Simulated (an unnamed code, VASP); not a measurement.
# One calculation of GdPd2, two programs

POSCAR

```
GdPd2
1.0
    2.2728934600      3.9367663900      0.0000000000
   -2.2728934600      3.9367663900      0.0000000000
    0.0000000000      0.0000000000      3.2626088700
Gd Pd
1 2
Direct
    0.0000000000      0.0000000000      0.0000000000
    0.3333000000      0.3334000000      0.5000000000
    0.6666000000      0.6667000000      0.5000000000
```

INCAR.step1

```
PREC = Accurate ; ENCUT = 800
ISMEAR = -1 ; SIGMA = 0.1
LREAL = False ; LASPH = True
NELM = 300 ; NBANDS = 26
ISYM = 0 ; GGA = PE
ALGO = All ; EDIFF = 1E-5
LWAVE = True ; LCHARG = False
GGA_COMPAT = False ; LMAXMIX = 6
ISEARCH = 1 ; KPAR = 4
```

INCAR.step2

```
PREC = Accurate ; ENCUT = 800
EDIFF = 1E-6 ; ISMEAR = -1
SIGMA = 0.1 ; LREAL = False
LASPH = True ; NELM = 300
ALGO = All ; ISIF = 2
LWAVE = False ; LCHARG = False
METAGGA = R2SCAN ; LMIXTAU = True
NBANDS = 26 ; ISYM = 0
ISTART = 1 ; GGA_COMPAT = False
LMAXMIX = 6 ; ISEARCH = 1
KPAR = 4
```

KPOINTS

```
Automatic mesh
0
Gamma
  6 6 7
```

Input for the unnamed code:

```yaml
crystal:
  lattice:
    - [2.27289346, 3.93676639, 0.0]
    - [-2.27289346, 3.93676639, 0.0]
    - [0.0, 0.0, 3.26260887]
  atoms:
    - { symbol: Gd, position: [0.0, 0.0, 0.0] }
    - { symbol: Pd, position: [0.3333, 0.3334, 0.5] }
    - { symbol: Pd, position: [0.6666, 0.6667, 0.5] }
  symmetry: { detect: false, time_reversal: true }
kpoints:
  mp_grid: { grid: [6, 6, 7], shift: [0, 0, 0] }
magnetization:
  spin_polarized: false
scf:
  occupations: { method: fermi_dirac }
  lower_state_search: "off"
  max_iter: 200
hamiltonian:
  pseudopotentials: { kind: paw }
  xc: r2scan
basis:
  ecutwfc: 500
  fft_grid_basis: typed
output:
  forces: true
  stress: true
  eigenvalues: true
  bader: true
  populations: true
  elf: true
  write_potential: true
  volumetric_format: npy
  dos:
    e_range: [-12, 8]
    de: 0.05
    projected: { site_lists: { Gd: [Gd], Pd: [Pd] } }
checkpoint:
  read: saved_state
```

Alike in both runs: task single point; functional r2SCAN; k mesh 6 × 6 × 7; no spin polarisation.

```csv
,VASP,unnamed code
version,VASP 6.6.1,unnamed code
potentials or method,"VASP PAW PBE potentials, release 64 (Gd, Pd)",PAW plane waves
plane-wave cutoff (eV),800,500
occupations,"fermi-dirac, width 0.1 eV",fermi-dirac
valence electrons in the cell,38,54
```

The unnamed code gave:

```
pressure (GPa)                                                : 2.8
traceless stress, the component that is largest in VASP (GPa) : 2.93
rms of the force components (eV/Å)                            : 0.008
```

Task: What did VASP give for the same quantities?

Result: Pressure (GPa): 3.0; traceless stress, the component that is largest in VASP (GPa): 2.89; rms of the force components (eV/Å): 0.008.

VASP's potentials were made for PBE, not for r2SCAN. Atom by atom the forces differ by 0.001 eV/Å (rms over components). VASP's potentials hold 38 valence electrons a cell and the unnamed code's 54, so a difference there can come from the potentials and not from the codes.

Spin-orbit coupling is off throughout.
